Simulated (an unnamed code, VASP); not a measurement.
PtF2: VASP beside the unnamed code

```
CELL_PARAMETERS angstrom
2.83317 0.00000 0.00000
0.00000 2.83317 0.00000
0.00000 0.00000 4.00671
ATOMIC_POSITIONS crystal
Pt 0.00000 0.00000 0.00000
F 0.00000 0.00000 0.50000
F 0.50000 0.50000 0.00000
```

Change from the starting cell: ordered vacancies on the cation sites of rock salt (P4/mmm, No. 123).

Alike in both runs: task relaxation of cell and atoms; functional PBE; k mesh 6 × 6 × 4; occupations gaussian, width 0.1 eV; no spin polarisation.

|  | VASP | unnamed code |
| --- | --- | --- |
| version | VASP 6.6.1 | unnamed code |
| potentials or method | VASP PAW PBE potentials, release 64 (Pt, F) | scalar-relativistic, plane waves, PAW |
| plane-wave cutoff (eV) | 600 | 420 |
| valence electrons in the cell | 24 | 32 |

The unnamed code gave:

* gap on the k mesh at the Fermi level, each at its own relaxed structure (eV): none
* relaxed volume (Å³/atom): 14.73
* relaxed length of the cell vector where the two differ most in proportion (Å): 3.283

Question: What did VASP give for the same quantities?

Answer: gap on the k mesh at the Fermi level, each at its own relaxed structure (eV): none; relaxed volume (Å³/atom): 14.60; relaxed length of the cell vector where the two differ most in proportion (Å): 3.266.

A gap of «none» marks a metal or a gap that the smearing closes. VASP's potentials hold 24 valence electrons a cell and the unnamed code's 32, so a difference there can come from the potentials and not from the codes.

The k mesh is coarse, so the values compare programs but aren't converged. Neither program's run includes spin-orbit coupling. Noted on VASP's run: the volume moved by over 15 %.

Cost of the runs:

|  | VASP | unnamed code |
| --- | --- | --- |
| wall time | not given | 25 s |
| run on | 1 core | 1 thread |
| processor | AMD EPYC 7R13 (Zen 3) | Arm Neoverse N1 |
| launch command | `mpirun -np 1 vasp_std > vasp.out` | `dft run input.yaml --threads 1 --pin off --max-ram 2048MiB --backend cpu --events-out ev --progress --plain --runs-dir out` |

Each time is that of a single run on a host shared with other jobs, which can slow it. The unnamed code's time covers its whole relaxation, of 11 steps. The unnamed code was a development build.
